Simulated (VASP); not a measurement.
# Be2SeO4 (P6/mmm) in VASP: further runs

Runs on Be2SeO4. Level: PBE. Tasks: relaxation of cell and atoms.

Program: VASP 6.6.1. These are calculated values, not measurements. Logs are shortened: lines on timing, memory, paths and dates and some standing lists are left out, and cuts for length are marked.

## Step 1: The cell of the first run

It takes space group P6/mmm (No. 191, hexagonal). The conventional cell has a = 3.773 Å, b = 3.773 Å, c = 7.171 Å, α = 90.00°, β = 90.00°, γ = 120.00°. Be (site symmetry -6m2) has 3 Be at 2.18 Å and 3 O at 2.18 Å within 2.9 Å. Se (site symmetry 6/mmm) has 6 O at 1.89 Å within 2.5 Å. Within 2.9 Å of O (site symmetry 6/mmm) lie 6 Be at 2.18 Å. Within 2.5 Å of O (site symmetry mmm) lie 4 O at 1.89 Å and 2 Se at 1.89 Å.

The cell was generated, and may not be a known phase.

## Step 2: Relaxation of cell and atoms, PBE

Input file INCAR:

```
  ALGO = Normal
  EDIFF = 1E-7
  EDIFFG = -0.08
  ENCUT = 600
  GGA = PE
  GGA_COMPAT = False
  IBRION = 2
  ISIF = 3
  ISMEAR = 0
  LASPH = True
  LCHARG = False
  LREAL = False
  LWAVE = False
  NELM = 120
  NELMIN = 4
  NSW = 36
  PREC = Accurate
  SIGMA = 0.15
```

Input file KPOINTS:

```
k-points
0
Gamma
  4 4 2
```

Input file POSCAR:

```
Be2SeO4
1.0
    3.7730247500      0.0000000000      0.0000000000
   -1.8865123800      3.2675352800      0.0000000000
    0.0000000000      0.0000000000      7.1706659700
Be Se O
2 1 4
Direct
    0.3333333300      0.6666666700      0.5000000000
    0.6666666700      0.3333333300      0.5000000000
    0.0000000000      0.0000000000      0.0000000000
    0.0000000000      0.0000000000      0.5000000000
    0.5000000000      0.0000000000      0.0000000000
    0.0000000000      0.5000000000      0.0000000000
    0.5000000000      0.5000000000      0.0000000000
```

Potentials or basis: VASP PAW PBE potentials, release 64 (Be, Se, O).

On the command line:

```
> cat potpaw_PBE.64/Be/POTCAR potpaw_PBE.64/Se/POTCAR potpaw_PBE.64/O/POTCAR > POTCAR
> mpirun -np 1 vasp_std > vasp.out
```

OUTCAR:

```text
EDIFF = 1E-7
   EDIFFG = -0.08
   ENCUT = 600
   GGA = PE
   IBRION = 2
   ISIF = 3
   ISMEAR = 0
   LASPH = True
   LREAL = False
   NELM = 120
   NELMIN = 4
   NSW = 36
   PREC = Accurate

 ion  position               nearest neighbor table
   1  0.333  0.667  0.500-   2 2.18   2 2.18   2 2.18
   2  0.667  0.333  0.500-   1 2.18   1 2.18   1 2.18
   3  0.000  0.000  0.000-   7 1.89   7 1.89   5 1.89   5 1.89   6 1.89   6 1.89
   4  0.000  0.000  0.500-
   5  0.500  0.000  0.000-   6 1.89   6 1.89   3 1.89   3 1.89   7 1.89   7 1.89
   6  0.000  0.500  0.000-   5 1.89   5 1.89   7 1.89   7 1.89   3 1.89   3 1.89
   7  0.500  0.500  0.000-   3 1.89   3 1.89   6 1.89   6 1.89   5 1.89   5 1.89

  LATTYP: Found a hexagonal cell.
 ALAT       =     3.7730247500
 C/A-ratio  =     1.9005085959

  Lattice vectors:

 A1 = (   3.7730247500,   0.0000000000,   0.0000000000)
 A2 = (  -1.8865123800,   3.2675352800,   0.0000000000)
 A3 = (   0.0000000000,   0.0000000000,   7.1706659700)

Analysis of symmetry for initial positions (statically):
=====================================================================
 Subroutine PRICEL returns:
 Original cell was already a primitive cell.

 Routine SETGRP: Setting up the symmetry group for a
 hexagonal supercell.

 Subroutine GETGRP returns: Found 24 space group operations
 (whereof 24 operations were pure point group operations)
 out of a pool of 24 trial point group operations.

The static configuration has the point symmetry D_6h.

Analysis of symmetry for dynamics (positions and initial velocities):
=====================================================================
 Subroutine PRICEL returns:
 Original cell was already a primitive cell.

 Routine SETGRP: Setting up the symmetry group for a
 hexagonal supercell.

 Subroutine GETGRP returns: Found 24 space group operations
 (whereof 24 operations were pure point group operations)
 out of a pool of 24 trial point group operations.

The dynamic configuration has the point symmetry D_6h.

 Subroutine INISYM returns: Found 24 space group operations
 (whereof 24 operations are pure point group operations),
 and found     1 'primitive' translations

----------------------------------------------------------------------------------------

                                     Primitive cell

  volume of cell :      88.4035

[... 71 lines left out ...]
 SYSTEM =  unknown system
   PREC   = accura    normal or accurate (medium, high low for compatibility)
   ISTART =      0    job   : 0-new  1-cont  2-samecut
   ICHARG =      2    charge: 1-file 2-atom 10-const
   ISPIN  =      1    spin polarized calculation?
   LNONCOLLINEAR =      F non collinear calculations
   LSORBIT =      F    spin-orbit coupling
   LASPH  =      T    aspherical Exc in radial PAW
   ENCUT  =  600.0 eV  44.10 Ry    6.64 a.u.   7.54  7.54 14.32*2*pi/ulx,y,z
   NELM   =    120;   NELMIN=  4; NELMDL= -5     # of ELM steps
   EDIFF  = 0.1E-06   stopping-criterion for ELM
   LREAL  =      F    real-space projection
   EDIFFG = -.8E-01   stopping-criterion for IOM
   NSW    =     36    number of steps for IOM
   IBRION =      2    ionic relax: 0-MD 1-quasi-New 2-CG
   NFREE  =      1    steps in history (QN), initial steepest desc. (CG)
   ISIF   =      3    stress and relaxation
   ISYM   =      2    0-nonsym 1-usesym 2-fastsym
   POTIM  = 0.5000    time-step for ionic-motion
   TEBEG  =    0.0;   TEEND  =   0.0 temperature during run
   PSTRESS=    0.0 pullay stress
   NELECT =      34.0000    total number of electrons
   NUPDOWN=      -1.0000    fix difference up-down
   EMIN   =  10.00;   EMAX   =-10.00  energy-range for DOS
   EFERMI =   0.00;   METHOD = LEGACY
   ISMEAR =     0;   SIGMA  =   0.15  broadening in eV -4-tet -1-fermi 0-gaus
   EFERMI_NEDOS =   21; number of points for ismear=-14 and -15
   IALGO  =     38    algorithm
   IMIX   =      4    mixing-type and parameters
     AMIX     =   0.40;   BMIX     =  1.00
     AMIX_MAG =   1.60;   BMIX_MAG =  1.00
  volume/ion in A,a.u.               =      12.63        85.23
  Fermi-wavevector in a.u.,A,eV,Ry     =   1.190542  2.249798 19.284760  1.417390
  Thomas-Fermi vector in A             =   2.326624
   LORBIT       =      0    0 simple, 1 ext, 2 COOP (PROOUT), +10 PAW based schemes
   GGA     = PE    functional components
   LHFCALC =     F    Hartree Fock is set to
   AEXX    =    0.0000 exact exchange contribution
   IVDW    =     0    specifies the selected vdW correction
   LEPSILON=     F    determine dielectric tensor
   LRPA    =     F    only Hartree local field effects (RPA)
 conjugate gradient relaxation of ions
 non-spin polarized calculation
 Gauss-broadening in eV      SIGMA  =   0.15
  energy-cutoff  :      600.00
  volume of cell :       88.40
 maximum number of plane-waves:      2990
   NGX = 15   NGY = 15   NGZ = 29

--------------------------------------- Ionic step        1  -------------------------------------------

 number of electron      34.0000013 magnetization

 Free energy of the ion-electron system (eV)
  ---------------------------------------------------
  ext. energy  EPLUGINS =         0.00000000
  ---------------------------------------------------
  free energy    TOTEN  =       -22.09604638 eV

  energy without entropy =      -22.02443003  energy(sigma->0) =      -22.06023820

------------------------ aborting loop because EDIFF is reached ----------------------------------------

  FORCE on cell =-STRESS in cart. coord.  units (eV):
  Direction    XX          YY          ZZ          XY          YZ          ZX
  --------------------------------------------------------------------------------------
  -------------------------------------------------------------------------------------
  Total       26.1068811     26.1068811      0.0390933     -0.0000000      0.0000000      0.0000000
  in kB      473.1470558    473.1470551      0.7085052     -0.0000007      0.0000000      0.0000000
  external PRESSURE =     315.6675387 kB  Pullay stress =       0.0000000 kB
[... 704 lines left out ...]
     20      14.8743      0.00000
     21      16.4882      0.00000

[... ionic steps 4 to 33 ...]

--------------------------------------- Ionic step       34  -------------------------------------------

 number of electron      34.0000049 magnetization

------------------------ aborting loop because EDIFF is reached ----------------------------------------
[... 77 lines left out ...]
--------------------------------------- Ionic step       36  -------------------------------------------

 number of electron      34.0000048 magnetization

 Free energy of the ion-electron system (eV)
  ---------------------------------------------------
  ext. energy  EPLUGINS =         0.00000000
  ---------------------------------------------------
  free energy    TOTEN  =       -30.68889177 eV

  energy without entropy =      -30.68842604  energy(sigma->0) =      -30.68865891

 E-fermi :   6.0431     XC(G=0): -10.9527

 val. band max:        5.7573359934   @ k =   0.5000  -0.0000   0.5000
 cond. band min:       6.2816864021   @ k =   0.0000   0.0000   0.0000
 fundamental gap:      0.5243504086
 Fermi energy:         6.0431293473
[... 224 lines left out ...]
  FREE ENERGIE OF THE ION-ELECTRON SYSTEM (eV)
  ---------------------------------------------------
  free  energy   TOTEN  =       -30.6888917715 eV

  energy  without entropy=      -30.6884260445  energy(sigma->0) =      -30.68865891

 reached required accuracy - stopping structural energy minimisation
```

CONTCAR:

```text
Be2SeO4
   1.00000000000000
     4.8865946823434401   -0.0000000024578167   -0.0000000000000000
    -2.4432973497759480    4.2319151285392902    0.0000000000000000
    -0.0000000000000000   -0.0000000000000000    3.2366586760443123
  Be              Se              O
     2     1     4
Direct
     0.3333333300000021    0.6666666699999979    0.5000000000000000
     0.6666666699999979    0.3333333300000021    0.5000000000000000
     0.0000000000000000    1.0000000000000000    0.0000000000000000
     0.0000000000000000    1.0000000000000000    0.5000000000000000
     0.5000000000000000    1.0000000000000000    0.0000000000000000
     0.0000000000000000    0.5000000000000000    0.0000000000000000
     0.5000000000000000    0.5000000000000000    0.0000000000000000

  0.00000000E+00  0.00000000E+00  0.00000000E+00
  0.00000000E+00  0.00000000E+00  0.00000000E+00
  0.00000000E+00  0.00000000E+00  0.00000000E+00
  0.00000000E+00  0.00000000E+00  0.00000000E+00
  0.00000000E+00  0.00000000E+00  0.00000000E+00
  0.00000000E+00  0.00000000E+00  0.00000000E+00
  0.00000000E+00  0.00000000E+00  0.00000000E+00
```

Run time: 11 min. Hardware: 1 thread of Intel Xeon 8481C, shared host; peak memory 0.24 GiB.

What came out:

| Quantity | Value |
| --- | --- |
| Free energy | -30.6889 eV |
| Relaxed volume | 9.56 Å³/atom |
| Relaxed cell | a = 4.887 Å, b = 4.887 Å, c = 3.237 Å, α = 90.00°, β = 90.00°, γ = 120.00° |
| Space group after relaxing (to 0.1 Å) | P6/mmm (No. 191) |
| Energy gained by relaxing | 1227.5 meV/atom |
| Ionic steps | 36 |
| Pressure after relaxing | -0.1 GPa |
| Band gap on the k mesh | 0.52 eV (least direct gap 0.71 eV) |

Stress tensor (GPa, compression positive):
```
 0.08  0.00  0.00
 0.00  0.08  0.00
 0.00  0.00 -0.37
```

Step by step:
| step | energy change (eV) | largest force (eV/Å) | pressure (GPa) | volume (Å³) |
| --- | --- | --- | --- | --- |
| 1 | 0.0000 | 0.0000 | 31.57 | 88.40 |
| 2 | -0.7265 | 0.0000 | -13.73 | 123.11 |
| 3 | -2.0247 | 0.0000 | -0.99 | 105.20 |
| 4 | -2.0258 | 0.0000 | -0.58 | 104.85 |
| 5 | -2.0257 | 0.0000 | -0.18 | 104.51 |
| 6 | -2.0301 | 0.0000 | -0.18 | 103.99 |
| 7 | -2.0441 | 0.0000 | -0.18 | 102.44 |
| 8 | -2.0770 | 0.0000 | -0.15 | 99.33 |
| 9 | -2.1761 | 0.0000 | 0.11 | 93.09 |
| 10 | -2.7078 | 0.0000 | 2.27 | 80.52 |
| 11 | -4.1850 | 0.0000 | 45.41 | 55.02 |
| 12 | -3.2351 | 0.0000 | 96.71 | 47.98 |
| 13 | -4.1881 | 0.0000 | 49.63 | 54.01 |
| 14 | -4.1882 | 0.0000 | 49.65 | 54.01 |
| 15 | -4.1884 | 0.0000 | 49.69 | 54.00 |
| 16 | -4.1888 | 0.0000 | 49.79 | 53.98 |
| 17 | -4.1896 | 0.0000 | 49.99 | 53.93 |
| 18 | -4.1911 | 0.0000 | 50.39 | 53.85 |
| 19 | -4.1935 | 0.0000 | 51.23 | 53.69 |
| 20 | -4.1956 | 0.0000 | 53.02 | 53.36 |
| 21 | -4.1984 | 0.0000 | 53.00 | 53.36 |
| 22 | -4.2068 | 0.0000 | 52.95 | 53.36 |
| 23 | -4.2237 | 0.0000 | 52.86 | 53.37 |
| 24 | -4.2574 | 0.0000 | 52.68 | 53.38 |
| 25 | -4.3242 | 0.0000 | 52.34 | 53.41 |
| 26 | -4.4559 | 0.0000 | 51.68 | 53.47 |
| 27 | -4.7112 | 0.0000 | 50.54 | 53.57 |
| 28 | -5.1951 | 0.0000 | 48.92 | 53.75 |
| 29 | -6.0047 | 0.0000 | 47.95 | 54.01 |
| 30 | -6.6941 | 0.0000 | 56.67 | 54.12 |
| 31 | -7.3497 | 0.0000 | 43.22 | 56.27 |
| 32 | -8.4539 | 0.0000 | 12.04 | 63.05 |
| 33 | -8.5885 | 0.0000 | 1.24 | 66.36 |
| 34 | -8.5906 | 0.0000 | -0.17 | 66.86 |
| 35 | -8.5918 | 0.0000 | -0.14 | 66.88 |
| 36 | -8.5928 | 0.0000 | -0.07 | 66.93 |

Final structure:
```yaml
crystal:
  lattice:
    - [4.88659, 0.00000, 0.00000]
    - [-2.44330, 4.23192, 0.00000]
    - [0.00000, 0.00000, 3.23666]
  atoms:
    - { symbol: Be, position: [0.33333, 0.66667, 0.50000] }
    - { symbol: Be, position: [0.66667, 0.33333, 0.50000] }
    - { symbol: Se, position: [0.00000, 0.00000, 0.00000] }
    - { symbol: O, position: [0.00000, 0.00000, 0.50000] }
    - { symbol: O, position: [0.50000, 0.00000, 0.00000] }
    - { symbol: O, position: [0.00000, 0.50000, 0.00000] }
    - { symbol: O, position: [0.50000, 0.50000, 0.00000] }
```

Levels at points of the mesh, in eV from the valence-band top:
```tsv
k point	band 15	band 16	band 17	band 18	band 19	band 20
(0.00, 0.00, 0.00)	-0.89	-0.18	-0.18	0.52	3.34	3.34
(0.50, 0.00, 0.00)	-2.27	-2.16	-0.24	1.34	2.28	2.50
(0.00, 0.00, 0.50)	-0.79	-0.06	-0.06	2.30	2.30	3.60
(0.50, 0.00, 0.50)	-2.49	-2.01	0.00	0.72	1.63	3.81
```

Caveat: the k points lie up to 0.97 Å⁻¹ apart in the final cell, too coarse for converged energies, forces and pressures; the volume moved by over 15 % at a fixed basis, so the end points are rough. A k mesh can miss the band edges.

## Step 3: Relaxation of cell and atoms, PBE

This run uses another cell than the first one, of 11.72 Å³/atom.

INCAR is that of step 2.

Input file KPOINTS:

```
k-points
0
Gamma
  3 3 3
```

Input file POSCAR:

```
Be2SeO4
1.0
    4.9188741600      0.0000000000      0.0000000000
   -2.4594370800      4.2598699800      0.0000000000
    0.0000000000      0.0000000000      3.9150298300
Be Se O
2 1 4
Direct
    0.3333333300      0.6666666700      0.0000000000
    0.6666666700      0.3333333300      0.0000000000
    0.0000000000      0.0000000000      0.0000000000
    0.5000000000      0.0000000000      0.5000000000
    0.0000000000      0.5000000000      0.5000000000
    0.5000000000      0.5000000000      0.5000000000
    0.0000000000      0.0000000000      0.5000000000
```

Potentials or basis: VASP PAW PBE potentials, release 64 (Be, Se, O).

On the command line:

```
> cat potpaw_PBE.64/Be/POTCAR potpaw_PBE.64/Se/POTCAR potpaw_PBE.64/O/POTCAR > POTCAR
> mpirun -np 1 vasp_std > vasp.out
```

OUTCAR:

```text
EDIFF = 1E-7
   EDIFFG = -0.08
   ENCUT = 600
   GGA = PE
   IBRION = 2
   ISIF = 3
   ISMEAR = 0
   LASPH = True
   LREAL = False
   NELM = 120
   NELMIN = 4
   NSW = 36
   PREC = Accurate

 ion  position               nearest neighbor table
   1  0.333  0.667  0.000-
   2  0.667  0.333  0.000-
   3  0.000  0.000  0.000-   7 1.96   7 1.96
   4  0.500  0.000  0.500-
   5  0.000  0.500  0.500-
   6  0.500  0.500  0.500-
   7  0.000  0.000  0.500-   3 1.96   3 1.96

  LATTYP: Found a hexagonal cell.
 ALAT       =     4.9188741600
 C/A-ratio  =     0.7959199001

  Lattice vectors:

 A1 = (   4.9188741600,   0.0000000000,   0.0000000000)
 A2 = (  -2.4594370800,   4.2598699800,   0.0000000000)
 A3 = (   0.0000000000,   0.0000000000,   3.9150298300)

Analysis of symmetry for initial positions (statically):
=====================================================================
 Subroutine PRICEL returns:
 Original cell was already a primitive cell.

 Routine SETGRP: Setting up the symmetry group for a
 hexagonal supercell.

 Subroutine GETGRP returns: Found 24 space group operations
 (whereof 24 operations were pure point group operations)
 out of a pool of 24 trial point group operations.

The static configuration has the point symmetry D_6h.

Analysis of symmetry for dynamics (positions and initial velocities):
=====================================================================
 Subroutine PRICEL returns:
[... 149 lines left out ...]

  energy without entropy =      -26.17397402  energy(sigma->0) =      -26.22118969

 E-fermi :   2.5286     XC(G=0): -10.2689

 val. band max:        2.5240482396   @ k =   0.0000   0.0000   0.0000
 cond. band min:       2.5402288726   @ k =   0.3333   0.3333   0.3333
 fundamental gap:      0.0161806330
 Fermi energy:         2.5285889384

 k-point     1 :       0.0000    0.0000    0.0000
  band No.  band energies     occupation
      1     -16.5174      2.00000
      2     -14.3687      2.00000
      3     -13.3172      2.00000
      4     -13.3172      2.00000
      5      -7.7822      2.00000
      6      -4.7592      2.00000
[... 249 lines left out ...]
  FREE ENERGIE OF THE ION-ELECTRON SYSTEM (eV)
  ---------------------------------------------------
  free  energy   TOTEN  =       -27.6748561944 eV

  energy  without entropy=      -27.5583899171  energy(sigma->0) =      -27.61662306

[... ionic steps 4 to 8 ...]

--------------------------------------- Ionic step        9  -------------------------------------------

 number of electron      33.9999997 magnetization

------------------------ aborting loop because EDIFF is reached ----------------------------------------
[... 77 lines left out ...]
--------------------------------------- Ionic step       11  -------------------------------------------

 number of electron      33.9999994 magnetization

 Free energy of the ion-electron system (eV)
  ---------------------------------------------------
  ext. energy  EPLUGINS =         0.00000000
  ---------------------------------------------------
  free energy    TOTEN  =       -28.44736024 eV

  energy without entropy =      -28.35146128  energy(sigma->0) =      -28.39941076

 E-fermi :   3.3478     XC(G=0): -10.4513

 val. band max:        3.3278267518   @ k =   0.0000   0.0000   0.0000
 cond. band min:       3.3731257185   @ k =   0.3333  -0.0000   0.3333
 fundamental gap:      0.0452989667
 Fermi energy:         3.3478212283

 k-point     1 :       0.0000    0.0000    0.0000
  band No.  band energies     occupation
      1     -18.7246      2.00000
      2     -14.0354      2.00000
      3     -12.8114      2.00000
      4     -12.8114      2.00000
      5      -7.2889      2.00000
      6      -4.5139      2.00000
[... 167 lines left out ...]
  FREE ENERGIE OF THE ION-ELECTRON SYSTEM (eV)
  ---------------------------------------------------
  free  energy   TOTEN  =       -28.4473602392 eV

  energy  without entropy=      -28.3514612752  energy(sigma->0) =      -28.39941076

 reached required accuracy - stopping structural energy minimisation
```

OSZICAR:

```text
N       E                     dE             d eps       ncg     rms          rms(c)
DAV:   1     0.191821597528E+03    0.19182E+03   -0.18756E+04   252   0.167E+03
DAV:   2    -0.130510402771E+02   -0.20487E+03   -0.19467E+03   324   0.306E+02
DAV:   3    -0.303177041874E+02   -0.17267E+02   -0.15975E+02   328   0.920E+01
[... 147 lines left out ...]
DAV:   6    -0.284473618449E+02    0.72208E-05   -0.34723E-05   287   0.405E-02    0.861E-03
DAV:   7    -0.284473606403E+02    0.12047E-05   -0.64704E-06   272   0.202E-02    0.286E-03
DAV:   8    -0.284473603635E+02    0.27677E-06   -0.59121E-07   213   0.658E-03    0.194E-03
DAV:   9    -0.284473602557E+02    0.10776E-06   -0.41484E-08   126   0.197E-03    0.420E-04
DAV:  10    -0.284473602392E+02    0.16537E-07   -0.70624E-09   126   0.729E-04
  11 F= -.28447360E+02 E0= -.28399411E+02  d E =-.120476E+00
```

Wall time 2.3 min (1 thread of Intel Xeon (Emerald Rapids), shared host); peak memory 0.23 GiB.

What came out:

```
Free energy                           : -28.4474 eV
Relaxed volume                        : 10.85 Å³/atom
Relaxed cell                          : a = 5.167 Å, b = 5.167 Å, c = 3.284 Å, α = 90.00°, β = 90.00°, γ = 120.00°
Space group after relaxing (to 0.1 Å) : P6/mmm (No. 191)
Energy gained by relaxing             : 311.3 meV/atom
Ionic steps                           : 11
Pressure after relaxing               : -0.1 GPa
Band gap on the k mesh                : zero (bands 17 and 18 overlap by 0.20 eV)
```

Step by step:
| step | energy change (eV) | largest force (eV/Å) | pressure (GPa) | volume (Å³) |
| --- | --- | --- | --- | --- |
| 1 | 0.0000 | 0.0000 | -18.08 | 82.03 |
| 2 | -1.4042 | 0.0000 | 4.06 | 67.16 |
| 3 | -1.4065 | 0.0000 | 5.04 | 66.78 |
| 4 | -1.7747 | 0.0000 | 9.12 | 67.49 |
| 5 | 0.9923 | 0.0000 | 34.90 | 68.28 |
| 6 | -1.8869 | 0.0000 | 11.26 | 67.72 |
| 7 | -1.8979 | 0.0000 | 13.25 | 67.87 |
| 8 | -2.0414 | 0.0000 | 8.87 | 71.20 |
| 9 | -2.0585 | 0.0000 | 6.81 | 73.21 |
| 10 | -2.1775 | 0.0000 | 0.63 | 75.60 |
| 11 | -2.1790 | 0.0000 | -0.10 | 75.92 |

Final structure:
```cif
data_structure
_symmetry_space_group_name_H-M 'P 1'
_symmetry_Int_Tables_number 1
_cell_length_a 5.1669
_cell_length_b 5.1669
_cell_length_c 3.2836
_cell_angle_alpha 90.000
_cell_angle_beta 90.000
_cell_angle_gamma 120.000
_cell_volume 75.92
loop_
_atom_site_label
_atom_site_type_symbol
_atom_site_fract_x
_atom_site_fract_y
_atom_site_fract_z
_atom_site_occupancy
Be1 Be 0.33333 0.66667 0.00000 1
Be2 Be 0.66667 0.33333 0.00000 1
Se1 Se 0.00000 0.00000 0.00000 1
O1 O 0.50000 0.00000 0.50000 1
O2 O 0.00000 0.50000 0.50000 1
O3 O 0.50000 0.50000 0.50000 1
O4 O 0.00000 0.00000 0.50000 1
```

Caveat: the k points lie up to 0.64 Å⁻¹ apart in the final cell; semilocal functionals underestimate gaps, and a narrow one can read as zero; a cell axis changed by over 15 % at a fixed basis, so the end point is rough.

The gap in the log of VASP goes by the Fermi energy; the results here count the filled bands.